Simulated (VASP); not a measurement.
SnO2:

```
Sn O
1.0
     4.79000    0.00000    0.00000
     0.00000    4.79000    0.00000
     0.00000    0.00000    3.11350
Sn O
2 4
Direct
  0.00000 0.00000 0.00000
  0.50000 0.50000 0.50000
  0.30500 0.30500 0.00000
  0.19500 0.80500 0.50000
  0.69500 0.69500 0.00000
  0.80500 0.19500 0.50000
```

| Property | Result |
| --- | --- |
| Program | VASP 6.6.1 |
| Task | relaxation of cell and atoms |
| Functional | PBE |
| Potentials or basis | VASP PAW PBE potentials, release 64 (Sn_d, O) |
| Cutoff | 600 eV |
| k mesh | 3 × 3 × 5 |
| Occupations | fermi-dirac, width 0.02 eV |
| Spin | no spin polarisation |

At the start: pressure 12.9 GPa; volume 11.91 Å³/atom.

Problem. Where does the relaxation end?

Solution. Over 7 steps the energy falls by 34.4 meV/atom and the volume is 12.61 Å³/atom (+5.9 %); space group P4_2/mnm (No. 136, to 0.1 Å) before and after.

Step by step:
| step | energy change (eV) | largest force (eV/Å) | pressure (GPa) | volume (Å³) |
| --- | --- | --- | --- | --- |
| 1 | 0.0000 | 0.1234 | 12.91 | 71.44 |
| 2 | 0.0589 | 0.4531 | -11.30 | 81.78 |
| 3 | -0.1934 | 0.2459 | -0.52 | 75.91 |
| 4 | -0.1934 | 0.2404 | -0.30 | 75.82 |
| 5 | -0.2051 | 0.0536 | -0.10 | 75.71 |
| 6 | -0.2063 | 0.0284 | -0.02 | 75.67 |
| 7 | -0.2065 | 0.0036 | -0.08 | 75.65 |

Final structure:
```
Sn O
1.0
     4.83127    0.00000    0.00000
     0.00000    4.83127    0.00000
     0.00000    0.00000    3.24123
Sn O
2 4
Direct
  0.00000 0.00000 0.00000
  0.50000 0.50000 0.50000
  0.30657 0.30657 0.00000
  0.19343 0.80657 0.50000
  0.69343 0.69343 0.00000
  0.80657 0.19343 0.50000
```

Caveat: the k points lie up to 0.43 Å⁻¹ apart in the final cell.

Timing: the PBE cell relaxation behind this (6 atoms in its input) took 2.1 min on one MPI rank of Intel Xeon 8481C. Command: `mpirun -np 1 vasp_std > vasp.out`. The host was shared, so the time is rough.
